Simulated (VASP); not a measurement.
Write the native input for VASP 6.6.1 that does the following.

- Task: single point
- Functional: r2SCAN
- Potentials or basis: VASP PAW PBE potentials, release 64 (In_d, P)
- Cutoff: 440 eV
- k mesh: 2 × 2 × 2
- Occupations: gaussian, width 0.01 eV
- Spin: no spin polarisation
- Dipole correction: no
- Further INCAR settings: ALGO = Normal; EDIFF = 1e-06; NBANDS = 46

InP:

```xyz
8
Lattice="8.2887 0.0000 0.0000 4.1444 7.1782 0.0000 2.0722 1.1964 3.3839" Properties=species:S:1:pos:R:3 pbc="T T T"
In   -0.0131   -0.0035    0.0099
In    2.0770    3.5980   -0.0114
In    4.1519   -0.0039    0.0093
In    6.2180    3.6044    0.0134
P     2.0571    1.1796    0.8475
P     4.1119    4.7838    0.8583
P     6.2816    1.1818    0.8687
P     8.2373    4.7921    0.8138
```

These files were run (other wordings do the same):

POSCAR

```
InP
1.0
    8.2887060000      0.0000000000      0.0000000000
    4.1443530000      7.1782299605      0.0000000000
    2.0721765000      1.1963716601      3.3838500547
In P
4 4
Direct
   -0.0018209544     -0.0009704492      0.0029197511
    0.0005314010      0.5017959386     -0.0033757406
    0.5007281715     -0.0010048165      0.0027448025
    0.4984546505      0.5014650231      0.0039667833
    0.1242698224      0.1225904724      0.2504626347
    0.1205971060      0.6241553637      0.2536371252
    0.6327513844      0.1218441617      0.2567158668
    0.6199239076      0.6275010682      0.2404896750
```

INCAR.step1

```
SYSTEM = InP
  PREC = Accurate
  ENCUT = 440
  ISMEAR = 0
  SIGMA = 0.01
  LREAL = .False.
  LASPH = .True.
  NELM = 120
  NBANDS = 46
  GGA = PE
  ALGO = Normal
  EDIFF = 1E-5
  LWAVE = .True.
  LCHARG = .False.
  GGA_COMPAT = .False.
```

INCAR.step2

```
SYSTEM = InP
  PREC = Accurate
  ENCUT = 440
  EDIFF = 1E-6
  ISMEAR = 0
  SIGMA = 0.01
  LREAL = .False.
  LASPH = .True.
  NELM = 120
  ALGO = Normal
  ISIF = 2
  LWAVE = .False.
  LCHARG = .False.
  METAGGA = R2SCAN
  LMIXTAU = .True.
  NBANDS = 46
  ISTART = 1
  GGA_COMPAT = .False.
```

KPOINTS

```
Automatic mesh
0
Gamma
  2 2 2
  0 0 0
```

Potentials or basis: VASP PAW PBE potentials, release 64 (In_d, P).

Command:

```bash
$ cat potpaw_PBE.64/In_d/POTCAR potpaw_PBE.64/P/POTCAR > POTCAR
$ cp INCAR.step1 INCAR
$ mpirun -np 1 vasp_std > vasp.out
$ cp INCAR.step2 INCAR
$ mpirun -np 1 vasp_std > vasp.out
```

Results of the run:

```
Pressure               : 2.6 GPa
Largest force          : 0.778 eV/Å
Band gap on the k mesh : 1.11 eV
```

Caveat: the k points lie up to 0.76 Å⁻¹ apart; the PAW data sets were made with another functional, which shifts forces and pressure a little; spin-orbit coupling is left out, which moves the levels of the heavy elements.

Run time: 3 min on 1 thread of Intel(R) Xeon(R) 6975P-C (Granite Rapids), on a shared host, peak memory 0.34 GiB.
